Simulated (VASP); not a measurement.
# BCl2: single point with PBE

System: BCl2, a sheet with vacuum.

```
CELL_PARAMETERS angstrom
4.25803 0.00000 0.00000
0.00000 4.25803 0.00000
0.00000 0.00000 23.80000
ATOMIC_POSITIONS crystal
B 0.50000 0.50000 0.29412
Cl 0.50000 0.00000 0.29412
Cl 0.00000 0.50000 0.29412
```

The cell was generated, and may not be a known phase.

```
Program             : VASP 6.6.1
Task                : single point
Functional          : PBE
Potentials or basis : VASP PAW PBE potentials, release 64 (B, Cl)
Cutoff              : 420 eV
k mesh              : 12 × 12 × 1
Occupations         : gaussian, width 0.1 eV
Spin                : no spin polarisation
```

```json
{
 "Band gap on the k mesh": "zero (an odd number of electrons rules out a gap without spin polarisation)"
}
```

Levels at points of the mesh, in eV from the Fermi level:
```
           k point  band 5  band 6  band 7  band 8  band 9  band 10  band 11  band 12
(0.00, 0.00, 0.00)   -4.64   -3.30   -2.41   -1.94   -1.94     2.80     4.21     5.05
(0.50, 0.00, 0.00)   -3.76   -3.26   -3.15   -2.99    1.69     1.76     2.56     6.25
(0.50, 0.50, 0.00)   -3.17   -3.17   -2.35   -0.68    0.03     2.07     2.07     4.19
```

It took 2.7 min on 1 thread of Intel(R) Xeon(R) Processor (Emerald Rapids), on a shared host, peak memory 0.4 GiB.

Caveat: an odd number of electrons without spin polarisation forces a metal; a magnetic or distorted state may lie lower.
